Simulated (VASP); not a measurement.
Write the native input for VASP 6.6.1 that does the following.

```yaml
Task: single point
Functional: PBE
Potentials_or_basis: VASP PAW PBE potentials, release 64 (Ge_d)
Cutoff: 410 eV
k_mesh: 9 × 9 × 1
Occupations: gaussian, width 0.03 eV
Spin: no spin polarisation
Dipole_correction: yes
Further_INCAR_settings: ALGO = Normal; EDIFF = 1e-06; NBANDS = 51; NELMDL = -8
```

The structure of Ge lies in POSCAR:

```
Ge
1.0
    4.0741325815      0.0000000293      0.0000000000
   -2.0370663161      3.5283022994      0.0000000000
    0.0000000000      0.0000000000     21.4846225658
Ge
6
Direct
    0.0000000000      0.0000000000      0.3238808854
    0.6666666667      0.3333333333      0.3605890602
    0.6666666667      0.3333333333      0.4810390354
    0.3333333333      0.6666666667      0.5189625154
    0.3333333333      0.6666666667      0.6394125123
    1.0000000000      0.0000000000      0.6761207126
```

The input as run:

INCAR

```
SYSTEM = Ge
PREC     = Accurate       ! precision mode
ENCUT    = 410            ! plane-wave cutoff, eV
EDIFF    = 1E-6           ! SCF threshold, eV
ISMEAR   = 0              ! smearing method
SIGMA    = 0.03           ! smearing width, eV
LREAL    = .False.        ! projectors in reciprocal space
LASPH    = .True.         ! aspherical terms in the spheres
NELM     = 120            ! most SCF steps
ALGO     = Normal         ! electronic algorithm
ISIF     = 2              ! what is computed and relaxed
LWAVE    = .False.        ! write WAVECAR
LCHARG   = .False.        ! write CHGCAR
LDIPOL   = .True.       
IDIPOL   = 3            
DIPOL    = 0.5 0.5 0.500
GGA      = PE             ! functional
NBANDS   = 51             ! bands
GGA_COMPAT= .False.      
NELMDL   = -8
```

KPOINTS

```
regular mesh
0
Gamma
  9 9 1
  0 0 0
```

Potentials or basis: VASP PAW PBE potentials, release 64 (Ge_d).

Run with:

```console
$ cat potpaw_PBE.64/Ge_d/POTCAR > POTCAR
$ mpirun -np 1 vasp_std > vasp.out
```

Results of the run:

The largest force is 0.006 eV/Å and the band gap on the k mesh is zero (bands 42 and 43 overlap by 0.01 eV).

Wall time 4.1 min on 1 thread of Intel Xeon 8481C (shared host), peak memory 0.36 GiB.
